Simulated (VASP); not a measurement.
# Al12HC in VASP: notebook, part 2 of 2

VASP 6.6.1.

### Step 4. Single point, PBEsol

Contents of INCAR:

```
PREC     = Accurate       # precision mode
ENCUT    = 520            # plane-wave cutoff, eV
EDIFF    = 1E-6           # SCF threshold, eV
ISMEAR   = -1             # smearing method
SIGMA    = 0.05           # smearing width, eV
LREAL    = F              # projectors in reciprocal space
LASPH    = T              # aspherical terms in the spheres
NELM     = 120            # most SCF steps
ALGO     = Normal         # electronic algorithm
ISIF     = 2              # what is computed and relaxed
LWAVE    = F              # write WAVECAR
LCHARG   = T              # write CHGCAR
GGA      = PS             # functional
LELF     = T              # ELF
LVHAR    = T            
NBANDS   = 34             # bands
GGA_COMPAT= F            
NELMDL   = -8
```

Contents of KPOINTS:

```
Automatic mesh
0
Gamma
  1 1 1
```

Contents of POSCAR:

```
Al12HC
1.0
    5.7275650000      0.0000000000      0.0000000000
    2.8637820000      4.9602170000      0.0000000000
    0.0000000000      0.0000000000     16.6765370000
Al C H
12 1 1
Direct
    0.1666666208      0.1666667003      0.0599644878
    0.6666667081      0.1666667003      0.0599644878
    0.1666666712      0.6666665995      0.0599644878
    0.6666667585      0.6666665995      0.0599644878
   -0.1624971264      0.3382390327      0.1875747945
    0.3371339221      0.3361518256      0.1890395470
   -0.1646881330      0.8376210154      0.1889921751
    0.3263948532      0.8268573734      0.1837347286
   -0.0155274200      0.0284872617      0.3128262780
    0.4747454709     -0.0253484878      0.3102352125
    0.0246920914      0.5250191675      0.3182296780
    0.5286979848      0.4846866579      0.3131599804
    0.2055119562      0.7057886782      0.3744069887
    0.7208767043      0.2193891920      0.3780780746
```

Potentials or basis: VASP PAW PBE potentials, release 64 (Al, C, H).

Started as:

```
$ cat potpaw_PBE.64/Al/POTCAR potpaw_PBE.64/C/POTCAR potpaw_PBE.64/H/POTCAR > POTCAR
$ mpirun -np 1 vasp_gam > vasp.out
```

OUTCAR:

```text
PREC = Accurate
   ENCUT = 520
   EDIFF = 1E-6
   ISMEAR = -1
   LREAL = F
   LASPH = T
   NELM = 120
   ISIF = 2
   GGA = PS
   NELMDL = -8

 ion  position               nearest neighbor table
   1  0.167  0.167  0.060-   8 2.67   5 2.68   6 2.73   2 2.86   4 2.86   3 2.86   3 2.86   2 2.86
                             4 2.86
   2  0.667  0.167  0.060-   7 2.70   6 2.70   5 2.72   1 2.86   4 2.86   3 2.86   3 2.86   4 2.86
                             1 2.86
   3  0.167  0.667  0.060-   8 2.60   6 2.71   7 2.71   4 2.86   1 2.86   2 2.86   2 2.86   1 2.86
                             4 2.86
   4  0.667  0.667  0.060-   8 2.67   5 2.68   7 2.73   3 2.86   1 2.86   2 2.86   2 2.86   3 2.86
                             1 2.86
   5  0.838  0.338  0.188-   9 2.59  12 2.60   4 2.68   1 2.68   2 2.72   7 2.85   6 2.86  11 2.86
                             8 2.87   8 2.87   6 2.87   7 2.87
   6  0.337  0.336  0.189-  11 2.66  12 2.67   2 2.70   3 2.71  10 2.71   1 2.73   8 2.78   7 2.85
                             5 2.86   5 2.87   7 2.87   8 2.95
   7  0.835  0.838  0.189-  11 2.66   9 2.67   2 2.70   3 2.71  10 2.71   4 2.73   8 2.78   5 2.85
                             6 2.85   6 2.87   5 2.87   8 2.95
   8  0.326  0.827  0.184-  10 2.57   3 2.60   1 2.67   4 2.67   9 2.75  12 2.75   6 2.78   7 2.78
                             5 2.87   5 2.87   7 2.95   6 2.95
   9  0.984  0.028  0.313-  14 1.73  13 1.93   5 2.59  12 2.61  10 2.67   7 2.67   8 2.75  11 2.78
                            11 2.97  10 3.09  12 3.12
  10  0.475  0.975  0.310-   8 2.57  12 2.67   9 2.67   7 2.71   6 2.71  11 2.91  11 2.91   9 3.09
                            12 3.09
  11  0.025  0.525  0.318-  13 2.02   6 2.66   7 2.66   9 2.78  12 2.78   5 2.86  10 2.91  10 2.91
                            12 2.96   9 2.97
  12  0.529  0.485  0.313-  14 1.74  13 1.93   5 2.60   9 2.61  10 2.67   6 2.67   8 2.75  11 2.78
                            11 2.96  10 3.09   9 3.12
  13  0.206  0.706  0.374-  12 1.93   9 1.93  11 2.02
  14  0.721  0.219  0.378-   9 1.73  12 1.74

  LATTYP: Found a hexagonal cell.
 ALAT       =     5.7275649303
 C/A-ratio  =     2.9116277516

  Lattice vectors:

[... 167 lines left out ...]

 number of electron      41.0000000 magnetization

 Free energy of the ion-electron system (eV)
  ---------------------------------------------------
  ext. energy  EPLUGINS =         0.00000000
  ---------------------------------------------------
  free energy    TOTEN  =       -64.10346841 eV

  energy without entropy =      -64.03371805  energy(sigma->0) =      -64.06859323

 E-fermi :   0.3837     XC(G=0):  -5.3750

 val. band max:        0.3835744760   @ k =   0.0000   0.0000   0.0000
 cond. band min:       0.9650852537   @ k =   0.0000   0.0000   0.0000
 fundamental gap:      0.5815107777
 Fermi energy:         0.3836706172

 k-point     1 :       0.0000    0.0000    0.0000
  band No.  band energies     occupation
      1     -10.6601      2.00000
      2      -9.2762      2.00000
      3      -7.1276      2.00000
      4      -5.4971      2.00000
      5      -4.2611      2.00000
      6      -4.2510      2.00000
[... 24 lines left out ...]
     31       4.7960      0.00000
     32       5.1272      0.00000
 [bands above 32 left out]

------------------------ aborting loop because EDIFF is reached ----------------------------------------

  FORCE on cell =-STRESS in cart. coord.  units (eV):
  Direction    XX          YY          ZZ          XY          YZ          ZX
  --------------------------------------------------------------------------------------
  -------------------------------------------------------------------------------------
  Total        5.5050282      3.4029139     -0.2043789      1.8706173     -0.0122761     -0.0598712
  in kB       18.6163079     11.5076057     -0.6911465      6.3258509     -0.0415140     -0.2024660
  external PRESSURE =       9.8109224 kB  Pullay stress =       0.0000000 kB

 VOLUME and BASIS-vectors are now :
 -----------------------------------------------------------------------------
  energy-cutoff  :      520.00
  volume of cell :      473.78
      direct lattice vectors                 reciprocal lattice vectors
     5.727565000  0.000000000  0.000000000     0.174594265 -0.100802024  0.000000000
     2.863782000  4.960217000  0.000000000     0.000000000  0.201604083  0.000000000
     0.000000000  0.000000000 16.676537000     0.000000000  0.000000000  0.059964488

 POSITION                                       TOTAL-FORCE (eV/Angst)
 -----------------------------------------------------------------------------------
      1.43189      0.82670      1.00000        -0.085238     -0.314675      0.300476
      4.29567      0.82670      1.00000         0.333486      0.193970     -0.140565
      2.86378      3.30681      1.00000         0.067419      0.041782     -0.394530
      5.72757      3.30681      1.00000        -0.316323      0.087116      0.297267
      5.76549      1.67774      3.12810        -0.003666     -0.002540      0.002617
      2.89362      1.66739      3.15253         0.023121     -0.003819     -0.012823
      7.18307      4.15478      3.15174         0.013693      0.015557     -0.022176
      4.23739      4.10139      3.06406        -0.005859     -0.007578     -0.019062
      5.72021      0.14130      5.21686        -0.007386      0.003469      0.003913
      5.51032      4.83448      5.17365         0.000665      0.007034     -0.000423
      1.64497      2.60421      5.30697        -0.016353     -0.012469     -0.021459
      4.41619      2.40415      5.22242         0.001357     -0.032466     -0.006539
      3.19831      3.50087      6.24381        -0.002533      0.002279      0.026625
      4.75715      1.08822      6.30503        -0.002382      0.022340     -0.013321
 -----------------------------------------------------------------------------------
    total drift:                               -0.000062     -0.000032      0.000239

  FREE ENERGIE OF THE ION-ELECTRON SYSTEM (eV)
  ---------------------------------------------------
  free  energy   TOTEN  =       -64.1034684075 eV

  energy  without entropy=      -64.0337180463  energy(sigma->0) =      -64.06859323
```

Wall time 68 s (1 thread of Intel Xeon 8481C, shared host); peak memory 0.6 GiB.

What came out:

```yaml
Free_energy: -64.1035 eV
Largest_force: 0.443 eV/Å
Band_gap_on_the_k_mesh: zero (an odd number of electrons rules out a gap without spin polarisation)
```

Forces in eV/Å, atoms in the order of the input:
```
Al  -0.085 -0.315  0.300
Al   0.333  0.194 -0.141
Al   0.067  0.042 -0.395
Al  -0.316  0.087  0.297
Al  -0.004 -0.003  0.003
Al   0.023 -0.004 -0.013
Al   0.014  0.016 -0.022
Al  -0.006 -0.008 -0.019
Al  -0.007  0.003  0.004
Al   0.001  0.007  0.000
Al  -0.016 -0.012 -0.021
Al   0.001 -0.032 -0.007
C   -0.003  0.002  0.027
H   -0.002  0.022 -0.013
```

Levels at points of the mesh, in eV from the Fermi level:
| k point | band 18 | band 19 | band 20 | band 21 | band 22 | band 23 | band 24 | band 25 |
| --- | --- | --- | --- | --- | --- | --- | --- | --- |
| (0.00, 0.00, 0.00) | -1.09 | -0.88 | -0.38 | 0.00 | 0.58 | 0.69 | 1.80 | 2.30 |

Caveat: the k points lie up to 1.27 Å⁻¹ apart, too coarse for converged energies and pressures of a metal; there is no dipole correction, which matters where the two faces differ; the PAW data sets were made with another functional, which shifts forces and pressure a little.

### Step 5. Overview

| cell | gap on the mesh (eV) | largest force (eV/Å) |
| --- | --- | --- |
| as given, atomic positions A | none | 1.01 |
| as given, atomic positions B | none | 1.36 |
| as given, atomic positions C | none | 0.44 |

Alike in all rows: task single point; level PBEsol; potentials or basis VASP PAW PBE potentials, release 64 (Al, C, H); no spin polarisation; k mesh 1 × 1 × 1; cutoff (eV) 520; smearing fermi-dirac 0.05 eV.

Caveats: all runs use coarse meshes; there is no dipole correction, which matters where the two faces differ; the PAW data sets were made with another functional, which shifts forces and pressure a little.

Total energies depend on the potentials used, so only differences within one code and one set of settings carry meaning.

The gap in the log of VASP goes by the Fermi energy; the results here count the filled bands.